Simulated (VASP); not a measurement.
# Zn3CdTe4 (P3m1) in VASP: further runs

The runs below take Zn3CdTe4 through single point, relaxation of cell and atoms, with PBE.

Program: VASP 6.6.1. These are calculated values, not measurements. Logs are shortened: lines on timing, memory, paths and dates and some standing lists are left out, and cuts for length are marked.

**1. The cell of the first run**

The structure is trigonal, space group P3m1 (No. 156). Conventional cell: a = 4.432 Å, b = 4.432 Å, c = 14.649 Å, α = 90.00°, β = 90.00°, γ = 120.00°. Within 3.5 Å of Zn (site symmetry 3m) lie 4 Te at 2.68 to 2.70 Å. Within 3.5 Å of Zn (site symmetry 3m) lie 4 Te at 2.68 to 2.70 Å. Within 3.5 Å of Zn (site symmetry 3m) lie 4 Te at 2.67 to 2.70 Å. Within 3.7 Å of Cd (site symmetry 3m) lie 4 Te at 2.80 to 2.85 Å. Te (site symmetry 3m) has 3 Zn at 2.70 Å and 1 Cd at 2.85 Å within 3.6 Å. Within 3.5 Å of Te (site symmetry 3m) lie 4 Zn at 2.68 to 2.70 Å. Within 3.5 Å of Te (site symmetry 3m) lie 4 Zn at 2.68 to 2.70 Å. Within 3.5 Å of Te (site symmetry 3m) lie 1 Zn at 2.67 Å and 3 Cd at 2.80 Å.

**2. Single point, PBE**

INCAR

```
PREC = Accurate
ENCUT = 520
EDIFF = 1E-6
ISMEAR = 0
SIGMA = 0.02
LREAL = False
LASPH = True
NELM = 80
ALGO = Normal
ISIF = 2
LWAVE = False
LCHARG = False
GGA = PE
NBANDS = 46
```

KPOINTS

```
Automatic mesh
0
Gamma
  6 6 2
```

POSCAR

```
Zn3CdTe4
1.0
    4.4318828717      0.0000000000      0.0000000000
   -2.2159414359      3.8381231535      0.0000000000
    0.0000000000      0.0000000000     14.6492265164
Zn Cd Te
3 1 4
Direct
    0.3333333333      0.6666666667      0.5001733799
    0.6666666667      0.3333333333      0.2572113290
    0.6666666667      0.3333333333      0.7424747579
    0.3333333333      0.6666666667      0.0034489619
    0.3333333333      0.6666666667      0.1978142826
    0.3333333333      0.6666666667      0.6833556376
    0.6666666667      0.3333333333      0.4404491014
    0.6666666667      0.3333333333      0.9250725497
```

Potentials or basis: VASP PAW PBE potentials, release 64 (Zn, Cd, Te).

On the command line:

```console
> cat potpaw_PBE.64/Zn/POTCAR potpaw_PBE.64/Cd/POTCAR potpaw_PBE.64/Te/POTCAR > POTCAR
> mpirun -np 1 vasp_std > vasp.out
```

OUTCAR:

```text
PREC = Accurate
   ENCUT = 520
   EDIFF = 1E-6
   ISMEAR = 0
   LREAL = False
   LASPH = True
   NELM = 80
   ISIF = 2
   GGA = PE

 ion  position               nearest neighbor table
   1  0.333  0.667  0.500-   6 2.68   7 2.70   7 2.70   7 2.70
   2  0.667  0.333  0.257-   7 2.68   5 2.70   5 2.70   5 2.70
   3  0.667  0.333  0.742-   8 2.67   6 2.70   6 2.70   6 2.70
   4  0.333  0.667  0.003-   8 2.80   8 2.80   8 2.80   5 2.85
   5  0.333  0.667  0.198-   2 2.70   2 2.70   2 2.70   4 2.85
   6  0.333  0.667  0.683-   1 2.68   3 2.70   3 2.70   3 2.70
   7  0.667  0.333  0.440-   2 2.68   1 2.70   1 2.70   1 2.70
   8  0.667  0.333  0.925-   3 2.67   4 2.80   4 2.80   4 2.80

  LATTYP: Found a hexagonal cell.
 ALAT       =     4.4318828717
 C/A-ratio  =     3.3054182478

  Lattice vectors:

 A1 = (   4.4318828717,   0.0000000000,   0.0000000000)
 A2 = (  -2.2159414359,   3.8381231535,   0.0000000000)
 A3 = (   0.0000000000,   0.0000000000,  14.6492265164)

Analysis of symmetry for initial positions (statically):
=====================================================================
 Subroutine PRICEL returns:
 Original cell was already a primitive cell.

 Routine SETGRP: Setting up the symmetry group for a
 hexagonal supercell.

 Subroutine GETGRP returns: Found  6 space group operations
 (whereof  6 operations were pure point group operations)
 out of a pool of 24 trial point group operations.

The static configuration has the point symmetry C_3v.

Analysis of symmetry for dynamics (positions and initial velocities):
=====================================================================
 Subroutine PRICEL returns:
 Original cell was already a primitive cell.

 Routine SETGRP: Setting up the symmetry group for a
 hexagonal supercell.

 Subroutine GETGRP returns: Found  6 space group operations
 (whereof  6 operations were pure point group operations)
 out of a pool of 24 trial point group operations.

The dynamic configuration has the point symmetry C_3v.

 Subroutine INISYM returns: Found  6 space group operations
 (whereof  6 operations are pure point group operations),
 and found     1 'primitive' translations

----------------------------------------------------------------------------------------

                                     Primitive cell

  volume of cell :     249.1850

  direct lattice vectors                    reciprocal lattice vectors
     4.431882872  0.000000000  0.000000000     0.225637732  0.130272005  0.000000000
    -2.215941436  3.838123154  0.000000000     0.000000000  0.260544011  0.000000000
     0.000000000  0.000000000 14.649226516     0.000000000  0.000000000  0.068262990

  length of vectors
     4.431882872  4.431882872 14.649226516     0.260544011  0.260544011  0.068262990

  position of ions in fractional coordinates (direct lattice)
     0.333333333  0.666666667  0.500173380
     0.666666667  0.333333333  0.257211329
     0.666666667  0.333333333  0.742474758
     0.333333333  0.666666667  0.003448962
     0.333333333  0.666666667  0.197814283
     0.333333333  0.666666667  0.683355638
     0.666666667  0.333333333  0.440449101
     0.666666667  0.333333333  0.925072550

  ion indices of the primitive-cell ions
   primitive index   ion index
                 1           1
                 2           2
                 3           3
                 4           4
                 5           5
                 6           6
                 7           7
                 8           8

----------------------------------------------------------------------------------------

 KPOINTS: Automatic mesh

Automatic generation of k-mesh.
 Grid dimensions read from file:
 generate k-points for:    6    6    2

 Generating k-lattice:

  Cartesian coordinates                     Fractional coordinates (reciprocal lattice)
     0.037606289  0.021712001  0.000000000     0.166666667  0.000000000  0.000000000
     0.000000000  0.043424002  0.000000000     0.000000000  0.166666667  0.000000000
     0.000000000  0.000000000  0.034131495     0.000000000  0.000000000  0.500000000

  Length of vectors
     0.043424002  0.043424002  0.034131495

  Shift w.r.t. Gamma in fractional coordinates (k-lattice)
     0.000000000  0.000000000  0.000000000

 Subroutine IBZKPT returns following result:
 ===========================================

 Found     14 irreducible k-points:

 Following reciprocal coordinates:
            Coordinates               Weight
  0.000000  0.000000  0.000000      1.000000
  0.166667  0.000000  0.000000      6.000000
  0.333333 -0.000000  0.000000      6.000000
  0.500000  0.000000  0.000000      3.000000
  0.166667  0.166667  0.000000      6.000000
  0.333333  0.166667  0.000000     12.000000
  0.333333  0.333333  0.000000      2.000000
  0.000000  0.000000  0.500000      1.000000
  0.166667  0.000000  0.500000      6.000000
  0.333333 -0.000000  0.500000      6.000000
  0.500000  0.000000  0.500000      3.000000
  0.166667  0.166667  0.500000      6.000000
  0.333333  0.166667  0.500000     12.000000
  0.333333  0.333333  0.500000      2.000000
   k-points           NKPTS =     14   k-points in BZ     NKDIM =     14   number of bands    NBANDS=     46
   number of dos      NEDOS =    301   number of ions     NIONS =      8
   total plane-waves  NPLWV = 145152
   dimension x,y,z NGX =    36 NGY =   36 NGZ =  112
   dimension x,y,z NGXF=    72 NGYF=   72 NGZF=  224
   ions per type =               3   1   4
   NGX,Y,Z   is equivalent  to a cutoff of  13.50, 13.50, 12.71 a.u.
   NGXF,Y,Z  is equivalent  to a cutoff of  27.01, 27.01, 25.42 a.u.
 SYSTEM =  unknown system
   PREC   = accura    normal or accurate (medium, high low for compatibility)
   ISTART =      0    job   : 0-new  1-cont  2-samecut
   ICHARG =      2    charge: 1-file 2-atom 10-const
   ISPIN  =      1    spin polarized calculation?
   LNONCOLLINEAR =      F non collinear calculations
   LSORBIT =      F    spin-orbit coupling
   LASPH  =      T    aspherical Exc in radial PAW
   ENCUT  =  520.0 eV  38.22 Ry    6.18 a.u.   8.24  8.24 27.24*2*pi/ulx,y,z
   NELM   =     80;   NELMIN=  2; NELMDL= -5     # of ELM steps
   EDIFF  = 0.1E-05   stopping-criterion for ELM
   LREAL  =      F    real-space projection
   EDIFFG = 0.1E-04   stopping-criterion for IOM
   NSW    =      0    number of steps for IOM
   IBRION =     -1    ionic relax: 0-MD 1-quasi-New 2-CG
   NFREE  =      0    steps in history (QN), initial steepest desc. (CG)
   ISIF   =      2    stress and relaxation
   ISYM   =      2    0-nonsym 1-usesym 2-fastsym
   POTIM  = 0.5000    time-step for ionic-motion
   TEBEG  =    0.0;   TEEND  =   0.0 temperature during run
   PSTRESS=    0.0 pullay stress
   NELECT =      72.0000    total number of electrons
   NUPDOWN=      -1.0000    fix difference up-down
   EMIN   =  10.00;   EMAX   =-10.00  energy-range for DOS
   EFERMI =   0.00;   METHOD = LEGACY
   ISMEAR =     0;   SIGMA  =   0.02  broadening in eV -4-tet -1-fermi 0-gaus
   EFERMI_NEDOS =   21; number of points for ismear=-14 and -15
   IALGO  =     38    algorithm
   IMIX   =      4    mixing-type and parameters
     AMIX     =   0.40;   BMIX     =  1.00
     AMIX_MAG =   1.60;   BMIX_MAG =  1.00
  volume/ion in A,a.u.               =      31.15       210.20
  Fermi-wavevector in a.u.,A,eV,Ry     =   1.082293  2.045238 15.937309  1.171359
  Thomas-Fermi vector in A             =   2.218331
   LORBIT       =      0    0 simple, 1 ext, 2 COOP (PROOUT), +10 PAW based schemes
   GGA     = PE    functional components
   LHFCALC =     F    Hartree Fock is set to
   AEXX    =    0.0000 exact exchange contribution
   IVDW    =     0    specifies the selected vdW correction
   LEPSILON=     F    determine dielectric tensor
   LRPA    =     F    only Hartree local field effects (RPA)
 non-spin polarized calculation
 Gauss-broadening in eV      SIGMA  =   0.02
  energy-cutoff  :      520.00
  volume of cell :      249.18
 maximum number of plane-waves:      6758
 NGX is ok and might be reduce to    36
   NGX = 17   NGY = 17   NGZ = 55

 number of electron      71.9999977 magnetization

 Free energy of the ion-electron system (eV)
  ---------------------------------------------------
  ext. energy  EPLUGINS =         0.00000000
  ---------------------------------------------------
  free energy    TOTEN  =       -20.20547947 eV

  energy without entropy =      -20.20547947  energy(sigma->0) =      -20.20547947

 E-fermi :   2.7913     XC(G=0):  -8.6506

 val. band max:        2.6846530230   @ k =   0.0000   0.0000   0.0000
 cond. band min:       3.4542695692   @ k =   0.0000   0.0000   0.0000
 fundamental gap:      0.7696165461
 Fermi energy:         2.7912768184

 k-point     1 :       0.0000    0.0000    0.0000
  band No.  band energies     occupation
      1      -8.8356      2.00000
      2      -8.5592      2.00000
      3      -8.3914      2.00000
      4      -8.0973      2.00000
      5      -5.5910      2.00000
      6      -5.5910      2.00000
[... 38 lines left out ...]
     45       7.3558      0.00000
     46       7.6411      0.00000

 k-point     2 :       0.1667    0.0000    0.0000
  band No.  band energies     occupation
      1      -8.6965      2.00000
      2      -8.4420      2.00000
      3      -8.2928      2.00000
      4      -8.0319      2.00000
      5      -5.5711      2.00000
      6      -5.5422      2.00000
[... 38 lines left out ...]
     45       7.4756      0.00000
     46       7.9871      0.00000

 k-point     3 :       0.3333   -0.0000    0.0000
  band No.  band energies     occupation
      1      -8.3648      2.00000
      2      -8.1827      2.00000
      3      -8.0904      2.00000
      4      -7.9164      2.00000
      5      -5.5388      2.00000
      6      -5.4758      2.00000
[... 528 lines left out ...]
     45       7.7262      0.00000
     46       8.0416      0.00000

 k-point    14 :       0.3333    0.3333    0.5000
  band No.  band energies     occupation
      1      -7.9743      2.00000
      2      -7.9672      2.00000
      3      -7.9403      2.00000
      4      -7.9386      2.00000
      5      -5.5440      2.00000
      6      -5.4049      2.00000
[... 38 lines left out ...]
     45       8.4110      0.00000
     46       8.9062      0.00000

------------------------ aborting loop because EDIFF is reached ----------------------------------------

  FORCE on cell =-STRESS in cart. coord.  units (eV):
  Direction    XX          YY          ZZ          XY          YZ          ZX
  --------------------------------------------------------------------------------------
  -------------------------------------------------------------------------------------
  Total        0.1379601      0.1379601      0.1377514     -0.0000000     -0.0000000     -0.0000000
  in kB        0.8870379      0.8870379      0.8856960     -0.0000000     -0.0000000     -0.0000000
  external PRESSURE =       0.8865906 kB  Pullay stress =       0.0000000 kB

 VOLUME and BASIS-vectors are now :
 -----------------------------------------------------------------------------
  energy-cutoff  :      520.00
  volume of cell :      249.18
      direct lattice vectors                 reciprocal lattice vectors
     4.431882872  0.000000000  0.000000000     0.225637732  0.130272005  0.000000000
    -2.215941436  3.838123154  0.000000000     0.000000000  0.260544011  0.000000000
     0.000000000  0.000000000 14.649226516     0.000000000  0.000000000  0.068262990

 POSITION                                       TOTAL-FORCE (eV/Angst)
 -----------------------------------------------------------------------------------
     -0.00000      2.55875      7.32715        -0.000000      0.000000     -0.002241
      2.21594      1.27937      3.76795         0.000000      0.000000     -0.001668
      2.21594      1.27937     10.87668         0.000000      0.000000     -0.000821
     -0.00000      2.55875      0.05052         0.000000     -0.000000      0.004151
     -0.00000      2.55875      2.89783        -0.000000      0.000000      0.006929
     -0.00000      2.55875     10.01063        -0.000000      0.000000      0.000708
      2.21594      1.27937      6.45224        -0.000000      0.000000      0.002739
      2.21594      1.27937     13.55160         0.000000     -0.000000     -0.009796
 -----------------------------------------------------------------------------------
    total drift:                               -0.000000     -0.000001     -0.000912

  FREE ENERGIE OF THE ION-ELECTRON SYSTEM (eV)
  ---------------------------------------------------
  free  energy   TOTEN  =       -20.2054794749 eV

  energy  without entropy=      -20.2054794749  energy(sigma->0) =      -20.20547947
```

Run time: 3.3 min. Hardware: 1 thread of Oxide Virtual Turin-like, shared host; peak memory 0.42 GiB.

What came out:

| Quantity | Value |
| --- | --- |
| Free energy | -20.2055 eV |
| Pressure | 0.1 GPa |
| Largest force | 0.010 eV/Å |
| Band gap on the k mesh | 0.77 eV |

Forces on the atoms (eV/Å):
```
Zn   0.000  0.000 -0.002
Zn   0.000  0.000 -0.002
Zn   0.000  0.000 -0.001
Cd   0.000  0.000  0.004
Te   0.000  0.000  0.007
Te   0.000  0.000  0.001
Te   0.000  0.000  0.003
Te   0.000  0.000 -0.010
```

Caveat: semilocal functionals underestimate gaps, and a narrow one can read as zero; spin-orbit coupling is left out, which moves the levels of the heavy elements.

**3. Relaxation of cell and atoms, PBE**

INCAR

```
PREC     = Accurate       # precision mode
ENCUT    = 600            # plane-wave cutoff, eV
EDIFF    = 1E-6           # SCF threshold, eV
ISMEAR   = 0              # smearing method
SIGMA    = 0.02           # smearing width, eV
LREAL    = False          # projectors in reciprocal space
LASPH    = True           # aspherical terms in the spheres
NELM     = 100            # most SCF steps
ALGO     = Normal         # electronic algorithm
ISIF     = 3              # what is computed and relaxed
LWAVE    = False          # write WAVECAR
LCHARG   = False          # write CHGCAR
GGA      = PE             # functional
IBRION   = 2              # ionic algorithm
NSW      = 100            # ionic steps
EDIFFG   = -0.01          # ionic threshold
```

KPOINTS is that of step 2.

POSCAR

```
Zn3CdTe4
1.0
    4.4307018538      0.0000000000      0.0000000000
   -2.2153509269      3.8371003620      0.0000000000
    0.0000000000      0.0000000000     14.6321655740
Zn Cd Te
3 1 4
Direct
    0.3333333333      0.6666666667      0.5000880604
    0.6666666667      0.3333333333      0.2569588275
    0.6666666667      0.3333333333      0.7428505449
    0.3333333333      0.6666666667      0.0035528864
    0.3333333333      0.6666666667      0.1976385116
    0.3333333333      0.6666666667      0.6834536126
    0.6666666667      0.3333333333      0.4404128639
    0.6666666667      0.3333333333      0.9250446927
```

Potentials or basis: VASP PAW PBE potentials, release 64 (Zn, Cd, Te).

On the command line:

```console
> cat potpaw_PBE.64/Zn/POTCAR potpaw_PBE.64/Cd/POTCAR potpaw_PBE.64/Te/POTCAR > POTCAR
> mpirun -np 1 vasp_std > vasp.out
```

It took 9.7 min on 1 thread of Oxide Virtual Turin-like, shared host; peak memory 0.49 GiB.

The run converged. Its results:

- Free energy: -20.2045 eV
- Relaxed volume: 31.20 Å³/atom
- Relaxed cell: a = 4.434 Å, b = 4.434 Å, c = 14.657 Å, α = 90.00°, β = 90.00°, γ = 120.00°
- Space group after relaxing (to 0.1 Å): P3m1 (No. 156)
- Energy gained by relaxing: 0.1 meV/atom
- Ionic steps: 6
- Pressure after relaxing: 0.0 GPa
- Largest force after relaxing: 0.008 eV/Å
- Band gap on the k mesh: 0.76 eV

Forces on the atoms (eV/Å):
```
Zn   0.000  0.000 -0.001
Zn   0.000  0.000  0.005
Zn   0.000  0.000 -0.006
Cd   0.000  0.000  0.004
Te   0.000  0.000  0.003
Te   0.000  0.000 -0.002
Te   0.000  0.000  0.006
Te   0.000  0.000 -0.008
```

Step by step:
```csv
step,energy change (eV),largest force (eV/Å),pressure (GPa),volume (Å³)
1,0.0000,0.0349,0.13,248.76
2,-0.0004,0.0170,-0.01,249.68
3,-0.0004,0.0182,-0.01,249.67
4,-0.0004,0.0185,-0.01,249.65
5,-0.0005,0.0112,0.00,249.62
6,-0.0005,0.0081,0.00,249.59
```

Final structure:
```xyz
8
Lattice="4.4343 0.0000 0.0000 -2.2172 3.8402 0.0000 0.0000 0.0000 14.6570" Properties=species:S:1:pos:R:3 pbc="T T T"
Zn    0.0000    2.5601    7.3309
Zn    2.2172    1.2801    3.7679
Zn    2.2172    1.2801   10.8843
Cd    0.0000    2.5601    0.0504
Te    0.0000    2.5601    2.8992
Te    0.0000    2.5601   10.0168
Te    2.2172    1.2801    6.4543
Te    2.2172    1.2801   13.5598
```

Levels at points of the mesh, in eV from the valence-band top:
| k point | band 32 | band 33 | band 34 | band 35 | band 36 | band 37 | band 38 | band 39 | band 40 | band 41 |
| --- | --- | --- | --- | --- | --- | --- | --- | --- | --- | --- |
| (0.00, 0.00, 0.00) | -0.45 | -0.45 | -0.24 | 0.00 | 0.00 | 0.76 | 1.34 | 1.72 | 2.35 | 4.22 |
| (0.50, 0.00, 0.00) | -1.66 | -1.65 | -1.59 | -1.41 | -0.83 | 1.92 | 1.97 | 2.20 | 2.58 | 3.45 |
| (0.00, 0.00, 0.50) | -0.77 | -0.33 | -0.33 | -0.05 | -0.05 | 1.33 | 1.54 | 1.71 | 2.21 | 4.20 |
| (0.50, 0.00, 0.50) | -1.83 | -1.44 | -1.40 | -1.20 | -0.93 | 1.93 | 1.99 | 2.06 | 2.43 | 3.92 |

Caveat: semilocal functionals underestimate gaps, and a narrow one can read as zero; spin-orbit coupling is left out, which moves the levels of the heavy elements.
